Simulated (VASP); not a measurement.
# Si (C2/m) in VASP: notebook, part 2 of 2

VASP 6.6.1. Earlier steps stand in the parts before.

## Step 4: Single point, PBE (the part above a cut slid along it)

The input, INCAR:

```
SYSTEM = Si
  PREC = Accurate
  ENCUT = 520
  EDIFF = 1E-6
  ISMEAR = 0
  SIGMA = 0.05
  LREAL = .False.
  LASPH = .True.
  NELM = 80
  ALGO = Normal
  ISIF = 2
  LWAVE = .False.
  LCHARG = .True.
  GGA = PE
  LELF = .True.
  LVHAR = .True.
  ISYM = 0
  NBANDS = 21
```

The input, KPOINTS:

```
Automatic mesh
0
Gamma
  8 8 3
  0 0 0
```

The input, POSCAR:

```
Si
1.0
    2.7348811930     -2.7348811930      0.0000000000
    2.7348811930      0.0000000000     -2.7348811930
    8.6604571113      4.5581353218      3.1906947253
Si
6
Direct
    0.4861222222      0.2153055556      0.5416333333
    0.9305666667     -0.1735833333      0.2083000000
    0.0416777778     -0.3958055556      0.8749666667
    0.4027888889      0.0069722222      0.7916333333
    0.8472333333      0.6180833333      0.4583000000
    0.2916777778      0.2291944444      0.1249666667
```

Potentials or basis: VASP PAW PBE potentials, release 64 (Si).

Launch:

```bash
> cat potpaw_PBE.64/Si/POTCAR > POTCAR
> mpirun -np 1 vasp_std > vasp.out
```

OUTCAR:

```text
SYSTEM = Si
   PREC = Accurate
   ENCUT = 520
   EDIFF = 1E-6
   ISMEAR = 0
   LREAL = .False.
   LASPH = .True.
   NELM = 80
   ISIF = 2
   GGA = PE
   ISYM = 0

 ion  position               nearest neighbor table
   1  0.486  0.215  0.542-   5 2.37   5 2.37   4 2.37   5 2.37
   2  0.931  0.826  0.208-   6 2.37   6 2.37   5 2.37   6 2.37
   3  0.042  0.604  0.875-   4 2.37   4 2.37   4 2.37   6 2.62
   4  0.403  0.007  0.792-   3 2.37   1 2.37   3 2.37   3 2.37
   5  0.847  0.618  0.458-   1 2.37   1 2.37   2 2.37   1 2.37
   6  0.292  0.229  0.125-   2 2.37   2 2.37   2 2.37   3 2.62

IMPORTANT INFORMATION: All symmetrisations will be switched off!
NOSYMM: (Re-)initialisation of all symmetry stuff for point group C_1.

----------------------------------------------------------------------------------------

                                     Primitive cell

  volume of cell :     122.7345

  direct lattice vectors                    reciprocal lattice vectors
     2.734881193 -2.734881193  0.000000000     0.101568499 -0.264078097  0.101568499
     2.734881193  0.000000000 -2.734881193     0.071097949  0.071097949 -0.294548647
     8.660457111  4.558135322  3.190694725     0.060941099  0.060941099  0.060941099

  length of vectors
     3.867706075  3.867706075 10.293718853     0.300615305  0.311237437  0.105553080

  position of ions in fractional coordinates (direct lattice)
     0.486122222  0.215305556  0.541633333
     0.930566667  0.826416667  0.208300000
     0.041677778  0.604194444  0.874966667
     0.402788889  0.006972222  0.791633333
     0.847233333  0.618083333  0.458300000
     0.291677778  0.229194444  0.124966667

  ion indices of the primitive-cell ions
   primitive index   ion index
                 1           1
                 2           2
                 3           3
                 4           4
                 5           5
                 6           6

[... 115 lines left out ...]
  Fermi-wavevector in a.u.,A,eV,Ry     =   0.950218  1.795651 12.284882  0.902913
  Thomas-Fermi vector in A             =   2.078574
   LORBIT       =      0    0 simple, 1 ext, 2 COOP (PROOUT), +10 PAW based schemes
   GGA     = PE    functional components
   LHFCALC =     F    Hartree Fock is set to
   AEXX    =    0.0000 exact exchange contribution
   IVDW    =     0    specifies the selected vdW correction
   LEPSILON=     F    determine dielectric tensor
   LRPA    =     F    only Hartree local field effects (RPA)
 non-spin polarized calculation
 Gauss-broadening in eV      SIGMA  =   0.05
  energy-cutoff  :      520.00
  volume of cell :      122.73
 maximum number of plane-waves:      3323
 NGX is ok and might be reduce to    30

 number of electron      24.0000000 magnetization

 Free energy of the ion-electron system (eV)
  ---------------------------------------------------
  ext. energy  EPLUGINS =         0.00000000
  ---------------------------------------------------
  free energy    TOTEN  =       -31.88985508 eV

  energy without entropy =      -31.88890499  energy(sigma->0) =      -31.88938003

 E-fermi :   5.5950     XC(G=0):  -9.3739

 val. band max:        5.5519600534   @ k =   0.0000   0.1250  -0.0000
 cond. band min:       5.6032871309   @ k =   0.1250   0.1250  -0.0000
 fundamental gap:      0.0513270775
 Fermi energy:         5.5950323064

 k-point     1 :       0.0000    0.0000    0.0000
  band No.  band energies     occupation
      1      -6.1696      2.00000
      2      -4.8850      2.00000
      3      -4.7890      2.00000
      4       0.3165      2.00000
      5       0.6256      2.00000
      6       4.4789      2.00000
[... 565 lines left out ...]
     20      10.7611      0.00000
     21      10.8710      0.00000

 [... further k-points ...]

------------------------ aborting loop because EDIFF is reached ----------------------------------------

  FORCE on cell =-STRESS in cart. coord.  units (eV):
  Direction    XX          YY          ZZ          XY          YZ          ZX
  --------------------------------------------------------------------------------------
  -------------------------------------------------------------------------------------
  Total       -2.1361365      1.4737457     -2.1506852      1.0193859      1.0470541     -2.1334755
  in kB      -27.8851469     19.2382915    -28.0750660     13.3070736     13.6682544    -27.8504107
  external PRESSURE =     -12.2406405 kB  Pullay stress =       0.0000000 kB

 VOLUME and BASIS-vectors are now :
 -----------------------------------------------------------------------------
  energy-cutoff  :      520.00
  volume of cell :      122.73
      direct lattice vectors                 reciprocal lattice vectors
     2.734881193 -2.734881193  0.000000000     0.101568499 -0.264078097  0.101568499
     2.734881193  0.000000000 -2.734881193     0.071097949  0.071097949 -0.294548647
     8.660457111  4.558135322  3.190694725     0.060941099  0.060941099  0.060941099

 POSITION                                       TOTAL-FORCE (eV/Angst)
 -----------------------------------------------------------------------------------
      6.60911      1.13935      1.13935         0.026435     -0.176019      0.025730
      6.60911     -1.59553     -1.59553         0.109550     -0.205080      0.108300
      9.34400      3.87423      1.13935         0.822353     -0.571688      0.819185
      7.97655      2.50679      2.50679        -0.109550      0.205079     -0.108300
      7.97655     -0.22809     -0.22809        -0.026435      0.176019     -0.025731
      2.50679     -0.22809     -0.22809        -0.822353      0.571689     -0.819184
 -----------------------------------------------------------------------------------
    total drift:                               -0.000000     -0.000000      0.000001

  FREE ENERGIE OF THE ION-ELECTRON SYSTEM (eV)
  ---------------------------------------------------
  free  energy   TOTEN  =       -31.8898550813 eV

  energy  without entropy=      -31.8889049856  energy(sigma->0) =      -31.88938003
```

Run time: 2.6 min. Hardware: 1 thread of Intel Xeon 6975P-C (Granite Rapids), shared host; peak memory 0.35 GiB.

What came out:

```yaml
Free_energy: -31.8899 eV
Pressure: -1.2 GPa
Largest_force: 1.294 eV/Å
Band_gap_on_the_k_mesh: zero (bands 12 and 13 overlap by 0.82 eV)
```

Forces on the atoms (eV/Å):
```
Si   0.026 -0.176  0.026
Si   0.110 -0.205  0.108
Si   0.822 -0.572  0.819
Si  -0.110  0.205 -0.108
Si  -0.026  0.176 -0.026
Si  -0.822  0.572 -0.819
```

Caveat: the cell differs from its parent crystal (the part above a cut slid along it); forces of over 1 eV/Å act on the atoms, so gaps and moduli don't describe the material at rest.

## Step 5: Overview

```csv
cell,gap on the mesh (eV),pressure (GPa),largest force (eV/Å)
"a = 3.868, b = 3.868, c = 9.669 Å, angles 78.5, 84.3, 60.0°, 6 atoms",none,-1.7,0.43
"a = 3.868, b = 3.868, c = 9.924 Å, angles 73.0, 78.8, 60.0°, 6 atoms",none,-1.1,1.19
"a = 3.868, b = 3.868, c = 10.294 Å, angles 67.9, 73.6, 60.0°, 6 atoms",none,-1.2,1.29
```

Alike in all rows: task single point; level PBE; potentials or basis VASP PAW PBE potentials, release 64 (Si); no spin polarisation; k mesh 8 × 8 × 3; cutoff (eV) 520; smearing gaussian 0.05 eV.

Caveats: forces of over 1 eV/Å act on the atoms, so gaps and moduli don't describe the material at rest (at least some runs); the stress differs along the axes, from -7 to 2 GPa (at least some runs); semilocal functionals underestimate gaps, and a narrow one can read as zero (at least some runs).

Total energies depend on the potentials used, so only differences within one code and one set of settings carry meaning.

The gap in the log of VASP goes by the Fermi energy; the results here count the filled bands.